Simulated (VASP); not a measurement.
# Hg (Im-3m) in VASP: single point with PBE

Aim: the single point of Hg with PBE.

Program: VASP 6.6.1. These are calculated values, not measurements. Logs are shortened: lines on timing, memory, paths and dates and some standing lists are left out, and cuts for length are marked.

## (1) The cell of the first run

Symmetry: Im-3m, No. 229, cubic system. Conventional cell: a = 3.950 Å, b = 3.950 Å, c = 3.950 Å, α = 90.00°, β = 90.00°, γ = 90.00°. Hg (site symmetry m-3m) has 14 Hg at 3.42 to 3.95 Å within 4.5 Å.

## (2) Single point, PBE

INCAR

```
  PREC = Accurate
  ENCUT = 520
  EDIFF = 1E-7
  ISMEAR = -1
  SIGMA = 0.06122561905347299
  LREAL = False
  LASPH = True
  NELM = 100
  ALGO = Normal
  ISIF = 2
  LWAVE = False
  LCHARG = False
  GGA = PE
  NBANDS = 12
```

KPOINTS

```
Automatic mesh
0
Gamma
  40 40 40
```

POSCAR

```
Hg
1.0
   -1.9751307546      1.9751307546      1.9751307546
    1.9751307546     -1.9751307546      1.9751307546
    1.9751307546      1.9751307546     -1.9751307546
Hg
1
Direct
    0.0000000000      0.0000000000      0.0000000000
```

Potentials or basis: VASP PAW PBE potentials, release 64 (Hg).

Command:

```
$ cat potpaw_PBE.64/Hg/POTCAR > POTCAR
$ mpirun -np 1 vasp_std > vasp.out
```

OUTCAR:

```text
PREC = Accurate
   ENCUT = 520
   EDIFF = 1E-7
   ISMEAR = -1
   LREAL = False
   LASPH = True
   NELM = 100
   ISIF = 2
   GGA = PE

 ion  position               nearest neighbor table
   1  0.000  0.000  0.000-

  LATTYP: Found a body centered cubic cell.
 ALAT       =     3.9502615092

  Lattice vectors:

 A1 = (  -1.9751307546,   1.9751307546,   1.9751307546)
 A2 = (   1.9751307546,  -1.9751307546,   1.9751307546)
 A3 = (   1.9751307546,   1.9751307546,  -1.9751307546)

Analysis of symmetry for initial positions (statically):
=====================================================================
 Subroutine PRICEL returns:
 Original cell was already a primitive cell.

 Routine SETGRP: Setting up the symmetry group for a
 body centered cubic supercell.

 Subroutine GETGRP returns: Found 48 space group operations
 (whereof 48 operations were pure point group operations)
 out of a pool of 48 trial point group operations.

The static configuration has the point symmetry O_h .

Analysis of symmetry for dynamics (positions and initial velocities):
=====================================================================
 Subroutine PRICEL returns:
 Original cell was already a primitive cell.

 Routine SETGRP: Setting up the symmetry group for a
 body centered cubic supercell.

 Subroutine GETGRP returns: Found 48 space group operations
 (whereof 48 operations were pure point group operations)
 out of a pool of 48 trial point group operations.

The dynamic configuration has the point symmetry O_h .

 Subroutine INISYM returns: Found 48 space group operations
 (whereof 48 operations are pure point group operations),
 and found     1 'primitive' translations

----------------------------------------------------------------------------------------

                                     Primitive cell

  volume of cell :      30.8211

  direct lattice vectors                    reciprocal lattice vectors
    -1.975130755  1.975130755  1.975130755     0.000000000  0.253147797  0.253147797
     1.975130755 -1.975130755  1.975130755     0.253147797  0.000000000  0.253147797
     1.975130755  1.975130755 -1.975130755     0.253147797  0.253147797  0.000000000

  length of vectors
     3.421026819  3.421026819  3.421026819     0.358005048  0.358005048  0.358005048

  position of ions in fractional coordinates (direct lattice)
     0.000000000  0.000000000  0.000000000

  ion indices of the primitive-cell ions
   primitive index   ion index
                 1           1

----------------------------------------------------------------------------------------

 KPOINTS: Automatic mesh

Automatic generation of k-mesh.
 Grid dimensions read from file:
 generate k-points for:   40   40   40

 Generating k-lattice:

  Cartesian coordinates                     Fractional coordinates (reciprocal lattice)
     0.000000000  0.006328695  0.006328695     0.025000000  0.000000000  0.000000000
     0.006328695  0.000000000  0.006328695     0.000000000  0.025000000  0.000000000
     0.006328695  0.006328695  0.000000000     0.000000000  0.000000000  0.025000000

  Length of vectors
     0.008950126  0.008950126  0.008950126

  Shift w.r.t. Gamma in fractional coordinates (k-lattice)
     0.000000000  0.000000000  0.000000000

 Subroutine IBZKPT returns following result:
 ===========================================

 Found   1661 irreducible k-points:

 Following reciprocal coordinates:
            Coordinates               Weight
  0.000000  0.000000  0.000000      1.000000
  0.025000  0.000000  0.000000     12.000000
  0.050000  0.000000  0.000000     12.000000
  0.075000  0.000000  0.000000     12.000000
  0.100000  0.000000  0.000000     12.000000
  0.125000  0.000000  0.000000     12.000000
[... 16 lines left out ...]
  0.050000  0.025000  0.000000     48.000000
  0.075000  0.025000  0.000000     48.000000
 [... further k-points ...]
   k-points           NKPTS =   1661   k-points in BZ     NKDIM =   1661   number of bands    NBANDS=     12
   number of dos      NEDOS =    301   number of ions     NIONS =      1
   total plane-waves  NPLWV =  21952
   dimension x,y,z NGX =    28 NGY =   28 NGZ =   28
   dimension x,y,z NGXF=    56 NGYF=   56 NGZF=   56
   ions per type =               1
   NGX,Y,Z   is equivalent  to a cutoff of  13.61, 13.61, 13.61 a.u.
   NGXF,Y,Z  is equivalent  to a cutoff of  27.21, 27.21, 27.21 a.u.
 SYSTEM =  unknown system
   PREC   = accura    normal or accurate (medium, high low for compatibility)
   ISTART =      0    job   : 0-new  1-cont  2-samecut
   ICHARG =      2    charge: 1-file 2-atom 10-const
   ISPIN  =      1    spin polarized calculation?
   LNONCOLLINEAR =      F non collinear calculations
   LSORBIT =      F    spin-orbit coupling
   LASPH  =      T    aspherical Exc in radial PAW
   ENCUT  =  520.0 eV  38.22 Ry    6.18 a.u.   6.36  6.36  6.36*2*pi/ulx,y,z
   NELM   =    100;   NELMIN=  2; NELMDL= -5     # of ELM steps
   EDIFF  = 0.1E-06   stopping-criterion for ELM
   LREAL  =      F    real-space projection
   EDIFFG = 0.1E-05   stopping-criterion for IOM
   NSW    =      0    number of steps for IOM
   IBRION =     -1    ionic relax: 0-MD 1-quasi-New 2-CG
   NFREE  =      0    steps in history (QN), initial steepest desc. (CG)
   ISIF   =      2    stress and relaxation
   ISYM   =      2    0-nonsym 1-usesym 2-fastsym
   POTIM  = 0.5000    time-step for ionic-motion
   TEBEG  =    0.0;   TEEND  =   0.0 temperature during run
   PSTRESS=    0.0 pullay stress
   NELECT =      12.0000    total number of electrons
   NUPDOWN=      -1.0000    fix difference up-down
   EMIN   =  10.00;   EMAX   =-10.00  energy-range for DOS
   EFERMI =   0.00;   METHOD = LEGACY
   ISMEAR =    -1;   SIGMA  =   0.06  broadening in eV -4-tet -1-fermi 0-gaus
   EFERMI_NEDOS =   21; number of points for ismear=-14 and -15
   IALGO  =     38    algorithm
   IMIX   =      4    mixing-type and parameters
     AMIX     =   0.40;   BMIX     =  1.00
     AMIX_MAG =   1.60;   BMIX_MAG =  1.00
  volume/ion in A,a.u.               =      30.82       207.99
  Fermi-wavevector in a.u.,A,eV,Ry     =   1.195417  2.259010 19.443019  1.429022
  Thomas-Fermi vector in A             =   2.331383
   LORBIT       =      0    0 simple, 1 ext, 2 COOP (PROOUT), +10 PAW based schemes
   GGA     = PE    functional components
   LHFCALC =     F    Hartree Fock is set to
   AEXX    =    0.0000 exact exchange contribution
   IVDW    =     0    specifies the selected vdW correction
   LEPSILON=     F    determine dielectric tensor
   LRPA    =     F    only Hartree local field effects (RPA)
 non-spin polarized calculation
  energy-cutoff  :      520.00
  volume of cell :       30.82
 maximum number of plane-waves:       856
 NGX is ok and might be reduce to    28

 number of electron      12.0000002 magnetization

 Free energy of the ion-electron system (eV)
  ---------------------------------------------------
  ext. energy  EPLUGINS =         0.00000000
  ---------------------------------------------------
  free energy    TOTEN  =        -0.18116213 eV

  energy without entropy =       -0.17900142  energy(sigma->0) =       -0.18008177

 E-fermi :   0.9522     XC(G=0):  -9.4292

 val. band max:        0.9488506958   @ k =   0.4250   0.0750   0.0750
 cond. band min:       0.9677074631   @ k =   0.4250   0.1000   0.0500
 fundamental gap:      0.0188567674
 Fermi energy:         0.9522055007

 k-point     1 :       0.0000    0.0000    0.0000
  band No.  band energies     occupation
      1      -6.1940      2.00000
      2      -5.4573      2.00000
      3      -5.4573      2.00000
      4      -5.4573      2.00000
      5      -4.9324      2.00000
      6      -4.9324      2.00000
      7      13.9123      0.00000
      8      13.9123      0.00000
      9      13.9123      0.00000
     10      15.1967      0.00000
     11      15.1967      0.00000
     12      15.1967      0.00000

 k-point     2 :       0.0250    0.0000    0.0000
  band No.  band energies     occupation
      1      -6.1804      2.00000
      2      -5.4590      2.00000
      3      -5.4565      2.00000
      4      -5.4525      2.00000
      5      -4.9342      2.00000
      6      -4.9325      2.00000
      7      13.7425      0.00000
      8      13.8559      0.00000
      9      13.8767      0.00000
     10      15.1168      0.00000
     11      15.1841      0.00000
     12      15.1862      0.00000

 k-point     3 :       0.0500    0.0000    0.0000
  band No.  band energies     occupation
      1      -6.1402      2.00000
      2      -5.4638      2.00000
      3      -5.4535      2.00000
      4      -5.4378      2.00000
      5      -4.9394      2.00000
      6      -4.9323      2.00000
      7      13.2712      0.00000
      8      13.6949      0.00000
      9      13.7674      0.00000
     10      14.9475      0.00000
     11      15.1560      0.00000
     12      15.1647      0.00000
[... 286 lines left out ...]
 k-point    23 :       0.0500    0.0250    0.0000
  band No.  band energies     occupation
      1      -6.1006      2.00000
      2      -5.4660      2.00000
      3      -5.4546      2.00000
      4      -5.4212      2.00000
      5      -4.9444      2.00000
      6      -4.9320      2.00000
      7      12.8894      0.00000
      8      13.5012      0.00000
      9      13.6273      0.00000
     10      14.8722      0.00000
     11      15.0759      0.00000
     12      15.2259      0.00000

 k-point    24 :       0.0750    0.0250    0.0000
  band No.  band energies     occupation
      1      -6.0240      2.00000
      2      -5.4752      2.00000
      3      -5.4473      2.00000
      4      -5.3909      2.00000
      5      -4.9535      2.00000
      6      -4.9315      2.00000
      7      12.1825      0.00000
      8      13.1926      0.00000
      9      13.4031      0.00000
     10      14.7282      0.00000
     11      15.0697      0.00000
     12      15.2299      0.00000

 [... further k-points ...]

------------------------ aborting loop because EDIFF is reached ----------------------------------------

  FORCE on cell =-STRESS in cart. coord.  units (eV):
  Direction    XX          YY          ZZ          XY          YZ          ZX
  --------------------------------------------------------------------------------------
  -------------------------------------------------------------------------------------
  Total       -0.0626835     -0.0626835     -0.0626835      0.0000000      0.0000000      0.0000000
  in kB       -3.2584909     -3.2584909     -3.2584909      0.0000000      0.0000000      0.0000000
  external PRESSURE =      -3.2584909 kB  Pullay stress =       0.0000000 kB

 VOLUME and BASIS-vectors are now :
 -----------------------------------------------------------------------------
  energy-cutoff  :      520.00
  volume of cell :       30.82
      direct lattice vectors                 reciprocal lattice vectors
    -1.975130755  1.975130755  1.975130755     0.000000000  0.253147797  0.253147797
     1.975130755 -1.975130755  1.975130755     0.253147797  0.000000000  0.253147797
     1.975130755  1.975130755 -1.975130755     0.253147797  0.253147797  0.000000000

 POSITION                                       TOTAL-FORCE (eV/Angst)
 -----------------------------------------------------------------------------------
      0.00000      0.00000      0.00000         0.000000     -0.000000      0.000000
 -----------------------------------------------------------------------------------
    total drift:                               -0.000000     -0.000000     -0.000000

  FREE ENERGIE OF THE ION-ELECTRON SYSTEM (eV)
  ---------------------------------------------------
  free  energy   TOTEN  =        -0.1811621276 eV

  energy  without entropy=       -0.1790014210  energy(sigma->0) =       -0.18008177
```

It took 3.8 min on 1 thread of Intel Xeon 6975P-C (Granite Rapids), shared host; peak memory 0.66 GiB.

Results:

* Free energy: -0.1812 eV
* Pressure: -0.3 GPa
* Band gap on the k mesh: zero (bands 6 and 7 overlap by 1.82 eV)

Levels at points of the mesh, in eV from the Fermi level:
| k point | band 4 | band 5 | band 6 | band 7 | band 8 | band 9 |
| --- | --- | --- | --- | --- | --- | --- |
| (0.00, 0.00, 0.00) | -6.41 | -5.88 | -5.88 | 12.96 | 12.96 | 12.96 |
| (0.50, 0.00, 0.00) | -5.87 | -5.51 | -1.80 | -0.40 | 8.04 | 9.20 |
| (0.50, 0.50, 0.50) | -5.60 | -5.60 | 1.42 | 3.70 | 3.70 | 3.70 |

Caveat: spin-orbit coupling is left out, which moves the levels of the heavy elements.
